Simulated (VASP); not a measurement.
# ZnSe: single point with PBE

ZnSe:

```
CELL_PARAMETERS angstrom
0.00000 2.83380 2.83380
2.83380 0.00000 2.83380
2.83380 2.83380 0.00000
ATOMIC_POSITIONS crystal
Zn 0.00000 0.00000 0.00000
Se 0.25000 0.25000 0.25000
```

```yaml
Program: VASP 6.6.1
Task: single point
Functional: PBE
Potentials_or_basis: VASP PAW PBE potentials, release 64 (Zn, Se)
Cutoff: 500 eV
k_mesh: 6 × 6 × 6
Occupations: gaussian, width 0.01 eV
Spin: non-collinear spin, zero start, spin-orbit coupling
Starting_moments: "[[0.0, 0.0, 0.0], [0.0, 0.0, 0.0]] μB"
Dipole_correction: no
Further_INCAR_settings: ALGO = Normal; EDIFF = 1e-06; NBANDS = 30
```

| Item | Value |
| --- | --- |
| Pressure | 2.4 GPa |
| Net moment | 0.00 μB per cell |
| Valence electrons inside the program's atomic spheres | Zn 10.77; Se 3.90 |

Moments on the atoms (μB; x, y, z):
```
Zn  0.00 0.00 0.00
Se  0.00 0.00 0.00
```

It took 82 s on 1 thread of Intel Xeon 8481C, with other jobs on the host, peak memory 0.29 GiB.
